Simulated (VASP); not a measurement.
# Te2Mo in VASP: single point with PBE+D3(BJ)

Aim: the single point of Te2Mo with PBE+D3(BJ).

Everything below comes from runs of VASP 6.6.1. Logs are shortened: lines on timing, memory, paths and dates and some standing lists are left out, and cuts for length are marked.

### Step 1. The cell of the first run

The cell holds a slab with vacuum, 6 atoms: a = 3.504 Å, b = 3.504 Å, c = 24.768 Å, α = 90.00°, β = 90.00°, γ = 120.00°.

### Step 2. Single point, PBE+D3(BJ) (layers slid over each other)

Contents of INCAR:

```
SYSTEM = Te2Mo
  PREC = Accurate
  ENCUT = 520
  EDIFF = 1E-7
  ISMEAR = 0
  SIGMA = 0.05
  LREAL = .FALSE.
  LASPH = .TRUE.
  NELM = 80
  ALGO = Normal
  ISIF = 2
  LWAVE = .FALSE.
  LCHARG = .FALSE.
  LDIPOL = .TRUE.
  IDIPOL = 3
  DIPOL = 0.5 0.5 0.402
  GGA = PE
  IVDW = 12
  NBANDS = 35
```

Contents of KPOINTS:

```
regular mesh
0
G
  9 9 1
  0 0 0
```

Contents of POSCAR:

```
Te2Mo
1.0
    3.5038816881      0.0000000000      0.0000000000
   -1.7519408440      3.0344505538      0.0000000000
    0.0000000000      0.0000000000     24.7677198395
Te Mo
4 2
Direct
    0.3333333333      0.6666666667      0.1816881017
    0.3333333333      0.6666666667      0.3284056818
    0.5000000000      1.3333333333      0.4749674171
    0.5000000000      1.3333333333      0.6216849972
    0.6666666667      0.3333333333      0.2550468917
    0.8333333333      1.0000000000      0.5483262072
```

Potentials or basis: VASP PAW PBE potentials, release 64 (Te, Mo_sv).

Command:

```
cat potpaw_PBE.64/Te/POTCAR potpaw_PBE.64/Mo_sv/POTCAR > POTCAR
mpirun -np 1 vasp_std > vasp.out
```

OUTCAR:

```text
SYSTEM = Te2Mo
   PREC = Accurate
   ENCUT = 520
   EDIFF = 1E-7
   ISMEAR = 0
   LREAL = .FALSE.
   LASPH = .TRUE.
   NELM = 80
   ISIF = 2
   GGA = PE
   IVDW = 12
 IVDW          = 12

 ion  position               nearest neighbor table
   1  0.333  0.667  0.182-   5 2.72   5 2.72   5 2.72   2 3.63
   2  0.333  0.667  0.328-   5 2.72   5 2.72   5 2.72   1 3.63
   3  0.500  0.333  0.475-   6 2.72   6 2.72   6 2.72   4 3.63
   4  0.500  0.333  0.622-   6 2.72   6 2.72   6 2.72   3 3.63
   5  0.667  0.333  0.255-   1 2.72   1 2.72   1 2.72   2 2.72   2 2.72   2 2.72
   6  0.833  0.000  0.548-   4 2.72   4 2.72   4 2.72   3 2.72   3 2.72   3 2.72

  LATTYP: Found a hexagonal cell.
 ALAT       =     3.5038816881
 C/A-ratio  =     7.0686518679

  Lattice vectors:

 A1 = (   3.5038816881,   0.0000000000,   0.0000000000)
 A2 = (  -1.7519408440,   3.0344505538,   0.0000000000)
 A3 = (   0.0000000000,   0.0000000000,  24.7677198395)

Analysis of symmetry for initial positions (statically):
=====================================================================
 Subroutine PRICEL returns:
 Original cell was already a primitive cell.

 Routine SETGRP: Setting up the symmetry group for a
 hexagonal supercell.

 Subroutine GETGRP returns: Found  1 space group operations
 (whereof  1 operations were pure point group operations)
 out of a pool of 24 trial point group operations.

The static configuration has the point symmetry C_1 .

Analysis of symmetry for dynamics (positions and initial velocities):
=====================================================================
 Subroutine PRICEL returns:
 Original cell was already a primitive cell.

 Routine SETGRP: Setting up the symmetry group for a
 hexagonal supercell.

 Subroutine GETGRP returns: Found  1 space group operations
 (whereof  1 operations were pure point group operations)
 out of a pool of 24 trial point group operations.

The dynamic configuration has the point symmetry C_1 .

 Subroutine INISYM returns: Found  1 space group operations
 (whereof  1 operations are pure point group operations),
 and found     1 'primitive' translations

----------------------------------------------------------------------------------------

                                     Primitive cell

  volume of cell :     263.3392

  direct lattice vectors                    reciprocal lattice vectors
     3.503881688  0.000000000  0.000000000     0.285397764  0.164774476  0.000000000
    -1.751940844  3.034450554  0.000000000     0.000000000  0.329548952  0.000000000
     0.000000000  0.000000000 24.767719839     0.000000000  0.000000000  0.040375134

  length of vectors
     3.503881688  3.503881688 24.767719839     0.329548952  0.329548952  0.040375134

  position of ions in fractional coordinates (direct lattice)
     0.333333333  0.666666667  0.181688102
     0.333333333  0.666666667  0.328405682
     0.500000000  0.333333333  0.474967417
     0.500000000  0.333333333  0.621684997
     0.666666667  0.333333333  0.255046892
     0.833333333  0.000000000  0.548326207

  ion indices of the primitive-cell ions
   primitive index   ion index
                 1           1
                 2           2
                 3           3
                 4           4
                 5           5
                 6           6

----------------------------------------------------------------------------------------

 KPOINTS: regular mesh

Automatic generation of k-mesh.
 Grid dimensions read from file:
 generate k-points for:    9    9    1

 Generating k-lattice:

  Cartesian coordinates                     Fractional coordinates (reciprocal lattice)
     0.031710863  0.018308275  0.000000000     0.111111111  0.000000000  0.000000000
     0.000000000  0.036616550  0.000000000     0.000000000  0.111111111  0.000000000
     0.000000000  0.000000000  0.040375134     0.000000000  0.000000000  1.000000000

  Length of vectors
     0.036616550  0.036616550  0.040375134

  Shift w.r.t. Gamma in fractional coordinates (k-lattice)
     0.000000000  0.000000000  0.000000000

 Subroutine IBZKPT returns following result:
 ===========================================

 Found     41 irreducible k-points:

 Following reciprocal coordinates:
            Coordinates               Weight
  0.000000  0.000000  0.000000      1.000000
  0.111111  0.000000  0.000000      2.000000
  0.000000  0.111111  0.000000      2.000000
 -0.111111  0.111111  0.000000      2.000000
  0.222222 -0.000000  0.000000      2.000000
  0.000000  0.222222  0.000000      2.000000
[... 16 lines left out ...]
  0.333333  0.111111  0.000000      2.000000
 -0.111111  0.444444  0.000000      2.000000
 [... further k-points ...]
   k-points           NKPTS =     41   k-points in BZ     NKDIM =     41   number of bands    NBANDS=     35
   number of dos      NEDOS =    301   number of ions     NIONS =      6
   total plane-waves  NPLWV = 150528
   dimension x,y,z NGX =    28 NGY =   28 NGZ =  192
   dimension x,y,z NGXF=    56 NGYF=   56 NGZF=  384
   ions per type =               4   2
   NGX,Y,Z   is equivalent  to a cutoff of  13.28, 13.28, 12.89 a.u.
   NGXF,Y,Z  is equivalent  to a cutoff of  26.57, 26.57, 25.77 a.u.
 SYSTEM =  Te2Mo
   PREC   = accura    normal or accurate (medium, high low for compatibility)
   ISTART =      0    job   : 0-new  1-cont  2-samecut
   ICHARG =      2    charge: 1-file 2-atom 10-const
   ISPIN  =      1    spin polarized calculation?
   LNONCOLLINEAR =      F non collinear calculations
   LSORBIT =      F    spin-orbit coupling
   LASPH  =      T    aspherical Exc in radial PAW
   ENCUT  =  520.0 eV  38.22 Ry    6.18 a.u.   6.51  6.51 46.05*2*pi/ulx,y,z
   NELM   =     80;   NELMIN=  2; NELMDL= -5     # of ELM steps
   EDIFF  = 0.1E-06   stopping-criterion for ELM
   LREAL  =      F    real-space projection
   EDIFFG = 0.1E-05   stopping-criterion for IOM
   NSW    =      0    number of steps for IOM
   IBRION =     -1    ionic relax: 0-MD 1-quasi-New 2-CG
   NFREE  =      0    steps in history (QN), initial steepest desc. (CG)
   ISIF   =      2    stress and relaxation
   ISYM   =      2    0-nonsym 1-usesym 2-fastsym
   POTIM  = 0.5000    time-step for ionic-motion
   TEBEG  =    0.0;   TEEND  =   0.0 temperature during run
   PSTRESS=    0.0 pullay stress
   NELECT =      52.0000    total number of electrons
   NUPDOWN=      -1.0000    fix difference up-down
   EMIN   =  10.00;   EMAX   =-10.00  energy-range for DOS
   EFERMI =   0.00;   METHOD = LEGACY
   ISMEAR =     0;   SIGMA  =   0.05  broadening in eV -4-tet -1-fermi 0-gaus
   EFERMI_NEDOS =   21; number of points for ismear=-14 and -15
   IALGO  =     38    algorithm
   IMIX   =      4    mixing-type and parameters
     AMIX     =   0.40;   BMIX     =  1.00
     AMIX_MAG =   1.60;   BMIX_MAG =  1.00
  volume/ion in A,a.u.               =      43.89       296.18
  Fermi-wavevector in a.u.,A,eV,Ry     =   0.953317  1.801508 12.365161  0.908814
  Thomas-Fermi vector in A             =   2.081961
   LORBIT       =      0    0 simple, 1 ext, 2 COOP (PROOUT), +10 PAW based schemes
   GGA     = PE    functional components
   LHFCALC =     F    Hartree Fock is set to
   AEXX    =    0.0000 exact exchange contribution
   IVDW    =    12    specifies the selected vdW correction
   LEPSILON=     F    determine dielectric tensor
   LRPA    =     F    only Hartree local field effects (RPA)
 non-spin polarized calculation
 Gauss-broadening in eV      SIGMA  =   0.05
  energy-cutoff  :      520.00
  volume of cell :      263.34
 maximum number of plane-waves:      7173
 NGX is ok and might be reduce to    28

 dipolmoment           0.000000      0.000000     -0.000001 electrons x Angstroem

 number of electron      52.0000000 magnetization

 dipolmoment           0.000000      0.000000      0.001749 electrons x Angstroem

 Free energy of the ion-electron system (eV)
  ---------------------------------------------------
  ext. energy  EPLUGINS =         0.00000000
  ---------------------------------------------------
  free energy    TOTEN  =       -35.99506610 eV

  energy without entropy =      -35.99506610  energy(sigma->0) =      -35.99506610

 E-fermi :   2.8764     XC(G=0):  -6.4142

 val. band max:        2.4860966069   @ k =   0.3333   0.3333   0.0000
 cond. band min:       3.5969626965   @ k =   0.2222   0.2222   0.0000
 fundamental gap:      1.1108660896
 Fermi energy:         2.8763818681

 k-point     1 :       0.0000    0.0000    0.0000
  band No.  band energies     occupation
      1     -58.1984      2.00000
      2     -58.1719      2.00000
      3     -32.3762      2.00000
      4     -32.3488      2.00000
      5     -32.2315      2.00000
      6     -32.2305      2.00000
[... 27 lines left out ...]
     34       6.0003      0.00000
     35       6.6556      0.00000

 k-point     2 :       0.1111    0.0000    0.0000
  band No.  band energies     occupation
      1     -58.1972      2.00000
      2     -58.1707      2.00000
      3     -32.3727      2.00000
      4     -32.3453      2.00000
      5     -32.2466      2.00000
      6     -32.2350      2.00000
[... 27 lines left out ...]
     34       5.8543      0.00000
     35       6.8950      0.00000

 k-point     3 :       0.0000    0.1111    0.0000
  band No.  band energies     occupation
      1     -58.1972      2.00000
      2     -58.1707      2.00000
      3     -32.3727      2.00000
      4     -32.3453      2.00000
      5     -32.2469      2.00000
      6     -32.2348      2.00000
[... 27 lines left out ...]
     34       5.8205      0.00000
     35       6.8966      0.00000

 k-point     4 :      -0.1111    0.1111    0.0000
  band No.  band energies     occupation
      1     -58.1972      2.00000
      2     -58.1707      2.00000
      3     -32.3727      2.00000
      4     -32.3453      2.00000
      5     -32.2474      2.00000
      6     -32.2343      2.00000
[... 27 lines left out ...]
     34       5.8281      0.00000
     35       6.8974      0.00000

 k-point     5 :       0.2222   -0.0000    0.0000
  band No.  band energies     occupation
      1     -58.1941      2.00000
      2     -58.1677      2.00000
      3     -32.3639      2.00000
      4     -32.3365      2.00000
      5     -32.2867      2.00000
      6     -32.2610      2.00000
[... 638 lines left out ...]
 k-point    22 :       0.3333   -0.1111    0.0000
  band No.  band energies     occupation
      1     -58.1918      2.00000
      2     -58.1653      2.00000
      3     -32.3571      2.00000
      4     -32.3297      2.00000
      5     -32.3128      2.00000
      6     -32.2869      2.00000
[... 27 lines left out ...]
     34       6.0422      0.00000
     35       7.9893      0.00000

 k-point    23 :       0.3333    0.1111    0.0000
  band No.  band energies     occupation
      1     -58.1889      2.00000
      2     -58.1625      2.00000
      3     -32.3489      2.00000
      4     -32.3466      2.00000
      5     -32.3227      2.00000
      6     -32.3199      2.00000
[... 27 lines left out ...]
     34       6.1523      0.00000
     35       7.2781      0.00000

 k-point    24 :      -0.1111    0.4444    0.0000
  band No.  band energies     occupation
      1     -58.1889      2.00000
      2     -58.1625      2.00000
      3     -32.3491      2.00000
      4     -32.3469      2.00000
      5     -32.3221      2.00000
      6     -32.3208      2.00000
[... 27 lines left out ...]
     34       6.0894      0.00000
     35       7.3441      0.00000

 [... further k-points ...]

------------------------ aborting loop because EDIFF is reached ----------------------------------------

 vacuum level on the upper side and lower side of the slab       (xc-potential included)        -0.112        -0.140

 Edisp (eV)   -2.75829

 E8    (eV) :    -1.3052

  FORCE on cell =-STRESS in cart. coord.  units (eV):
  Direction    XX          YY          ZZ          XY          YZ          ZX
  --------------------------------------------------------------------------------------
  -------------------------------------------------------------------------------------
  Total      -0.19070    -0.16229    -0.44116    -0.08108    -0.12299     0.21362
  in kB      -1.16026    -0.98739    -2.68407    -0.49331    -0.74829     1.29971
  external pressure =       -1.61 kB  Pullay stress =        0.00 kB

 VOLUME and BASIS-vectors are now :
 -----------------------------------------------------------------------------
  energy-cutoff  :      520.00
  volume of cell :      263.34
      direct lattice vectors                 reciprocal lattice vectors
     3.503881688  0.000000000  0.000000000     0.285397764  0.164774476  0.000000000
    -1.751940844  3.034450554  0.000000000     0.000000000  0.329548952  0.000000000
     0.000000000  0.000000000 24.767719839     0.000000000  0.000000000  0.040375134

 POSITION                                       TOTAL-FORCE (eV/Angst)
 -----------------------------------------------------------------------------------
     -0.00000      2.02297      4.50000         0.003123     -0.000141      0.004819
     -0.00000      2.02297      8.13386        -0.039726      0.022094      0.081231
      1.16796      1.01148     11.76386         0.036775     -0.023019     -0.069700
      1.16796      1.01148     15.39772         0.001067      0.000943      0.004065
      1.75194      1.01148      6.31693        -0.012654      0.006660      0.004436
      2.91990      0.00000     13.58079         0.011414     -0.006537     -0.024851
 -----------------------------------------------------------------------------------
    total drift:                                0.000366      0.000080     -0.000315

  FREE ENERGIE OF THE ION-ELECTRON SYSTEM (eV)
  ---------------------------------------------------
  free  energy   TOTEN  =       -38.7533512256 eV

  energy  without entropy=      -38.7533512256  energy(sigma->0) =      -38.75335123

 vacuum level on the upper side and lower side of the slab         7.233         7.205
```

Run time: 7.1 min. Hardware: 1 thread of Intel Xeon 6975P-C (Granite Rapids), shared host; peak memory 0.57 GiB.

Results:

```yaml
Free_energy: -38.7534 eV
Largest_force: 0.093 eV/Å
Band_gap_on_the_k_mesh: 1.11 eV (least direct gap 1.15 eV)
Dispersion_energy_per_atom: -0.460 eV
```

Forces in eV/Å, atoms in the order of the input:
```
Te   0.003  0.000  0.005
Te  -0.040  0.022  0.081
Te   0.037 -0.023 -0.070
Te   0.001  0.001  0.004
Mo  -0.013  0.007  0.004
Mo   0.011 -0.007 -0.025
```

Levels at points of the mesh, in eV from the valence-band top:
| k point | band 23 | band 24 | band 25 | band 26 | band 27 | band 28 | band 29 | band 30 |
| --- | --- | --- | --- | --- | --- | --- | --- | --- |
| (0.00, 0.00, 0.00) | -0.83 | -0.83 | -0.73 | -0.16 | 3.11 | 3.16 | 3.19 | 3.22 |

Caveat: the cell differs from its parent crystal (layers slid over each other); spin-orbit coupling is left out, which moves the levels of the heavy elements.
